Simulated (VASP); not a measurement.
Here is a VASP 6.6.1 calculation.

The input INCAR:

```
PREC     = Accurate       # precision mode
ENCUT    = 520            # plane-wave cutoff, eV
EDIFF    = 1E-6           # SCF threshold, eV
ISMEAR   = 0              # smearing method
SIGMA    = 0.1            # smearing width, eV
LREAL    = False          # projectors in reciprocal space
LASPH    = True           # aspherical terms in the spheres
NELM     = 80             # most SCF steps
ALGO     = Fast           # electronic algorithm
ISIF     = 2              # what is computed and relaxed
LWAVE    = False          # write WAVECAR
LCHARG   = False          # write CHGCAR
GGA      = PS             # functional
NBANDS   = 36             # bands
```

The input KPOINTS:

```
regular mesh
0
Gamma
  10 10 10
```

POSCAR

```
MnSn3
1.0
    4.3590044168      0.0000000000      0.0000000000
    0.0000000000      4.3590044168      0.0000000000
    0.0000000000      0.0000000000      4.3590044168
Sn Mn
3 1
Direct
    0.0000000000      0.5000000000      0.5000000000
    0.5000000000      0.0000000000      0.5000000000
    0.5000000000      0.5000000000      0.0000000000
    0.0000000000      0.0000000000      0.0000000000
```

Potentials or basis: VASP PAW PBE potentials, release 64 (Sn_d, Mn_pv).

Command:

```console
$ cat potpaw_PBE.64/Sn_d/POTCAR potpaw_PBE.64/Mn_pv/POTCAR > POTCAR
$ mpirun -np 1 vasp_std > vasp.out
```

(1) What does it give for the band gap on the k mesh?

(2) What does it give for the pressure?

## Answers

(1) zero (an odd number of electrons rules out a gap without spin polarisation).

(2) 0.0 GPa.

Caveat: the PAW data sets were made with another functional, which shifts forces and pressure a little; spin-orbit coupling is left out, which moves the levels of the heavy elements; the run has no spin polarisation.

The PBEsol single point behind this (4 atoms in its input) took 66 s on one MPI rank of Intel Xeon 6975P-C (Granite Rapids). The host was shared with other jobs.
